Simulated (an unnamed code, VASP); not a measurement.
**MgSe in VASP and in the unnamed code**

The input INCAR:

```
ALGO = Normal
EDIFF = 1E-8
ENCUT = 520
GGA = PE
GGA_COMPAT = F
ISIF = 2
ISMEAR = -1
LASPH = T
LCHARG = F
LEFG = T
LREAL = F
LWAVE = F
NBANDS = 16
NELM = 120
PREC = Accurate
SIGMA = 0.01
```

The input KPOINTS:

```
k-points
0
Gamma
  7 7 4
```

File POSCAR:

```
MgSe
1.0
    4.2770192051      0.0000000000      0.0000000000
   -2.1385096026      3.7040072841      0.0000000000
    0.0000000000      0.0000000000      6.9064217726
Mg Se
2 2
Direct
    0.6666666667      0.3333333333      0.4983122400
    0.3333333333      0.6666666667      0.9983122400
    0.6666666667      0.3333333333      0.8766877600
    0.3333333333      0.6666666667      0.3766877600
```

Input for the unnamed code:

```yaml
crystal:
  lattice:
    - [4.2770192051, 0.0, 0.0]
    - [-2.1385096026, 3.7040072841, 0.0]
    - [0.0, 0.0, 6.9064217726]
  atoms:
    - { symbol: Mg, position: [0.6666666667, 0.3333333333, 0.49831224] }
    - { symbol: Mg, position: [0.3333333333, 0.6666666667, 0.99831224] }
    - { symbol: Se, position: [0.6666666667, 0.3333333333, 0.87668776] }
    - { symbol: Se, position: [0.3333333333, 0.6666666667, 0.37668776] }
kpoints:
  mp_grid: { grid: [7, 7, 4] }
scf:
  occupations: { method: fermi_dirac, width: 0.01 }
hamiltonian:
  xc: pbe
  pseudopotentials: { kind: all_electron, datasets: crystal }
output:
  forces: true
  stress: true
  eigenvalues: true
  efg: { contact_densities: true }
```

Change from the starting cell: volume scaled by 1.04, crystal datasets.

Alike in both runs: task electric field gradients; functional PBE; k mesh 7 × 7 × 4; occupations fermi-dirac, width 0.01 eV; no spin polarisation.

```csv
,VASP,unnamed code
version,VASP 6.6.1,unnamed code
potentials or method,"VASP PAW PBE potentials, release 64 (Mg, Se), cutoff 520 eV","all-electron PAW with datasets made for the crystal, scalar-relativistic"
```

|  | VASP | unnamed code | unnamed code less VASP |
| --- | --- | --- | --- |
| gap on the k mesh at the Fermi level (eV) | 2.49 | 2.49 | +0.004 |
| pressure (GPa) | -0.7 | -0.7 | +0.06 |
| rms of the force components (eV/Å) | 0.004 | 0.004 | +0.0002 |
| size of Vzz on the site where it differs most (V/Å²) | 0.8 | 0.8 | +0.06 |

Atom by atom the forces differ by 0.000 eV/Å (rms over components). The unnamed code ran all-electron here, and VASP with PAW potentials.

Time and hardware:

|  | VASP | unnamed code |
| --- | --- | --- |
| wall time | not given | 8.2 s |
| run on | 1 core | 1 thread |
| processor | Intel Xeon 6975P-C (Granite Rapids) | Arm Neoverse V2 |
| launch command | `mpirun -np 1 vasp_std > vasp.out` | `dft run input.yaml --threads 1 --pin off --max-ram 6144MiB --backend cpu --events-out ev --progress --plain --runs-dir out` |

Each run was timed once on a shared host, so it is rough. A time includes anything else that the run computed. The unnamed code was a development build.
